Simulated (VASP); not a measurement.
Here is a VASP 6.6.1 calculation.

File INCAR:

```
PREC = Accurate ; ENCUT = 600
EDIFF = 1E-6 ; ISMEAR = 0
SIGMA = 0.02 ; LREAL = False
LASPH = True ; NELM = 120
ALGO = Normal ; ISIF = 2
LWAVE = False ; LCHARG = True
GGA = PE ; LELF = True
LVHAR = True ; NBANDS = 16
GGA_COMPAT = False
```

Contents of KPOINTS:

```
Automatic mesh
0
Gamma
  10 10 10
```

The input POSCAR:

```
GaN
1.0
    0.0000000000      2.2744128235      2.2744128235
    2.2744128235      0.0000000000      2.2744128235
    2.2744128235      2.2744128235      0.0000000000
Ga N
1 1
Direct
    0.0000000000      0.0000000000      0.0000000000
    0.2500000000      0.2500000000      0.2500000000
```

Potentials or basis: VASP PAW PBE potentials, release 64 (Ga_d, N).

Run with:

```console
$ cat potpaw_PBE.64/Ga_d/POTCAR potpaw_PBE.64/N/POTCAR > POTCAR
$ mpirun -np 1 vasp_std > vasp.out
```

Q: Predict the pressure.

A: -0.1 GPa.

Q: What does it give for the band gap on the k mesh?

A: 1.55 eV.

Cost: the PBE single point behind this (2 atoms in its input) took 24 s on one MPI rank of Intel Xeon 8481C. The host was shared, so the time is rough.
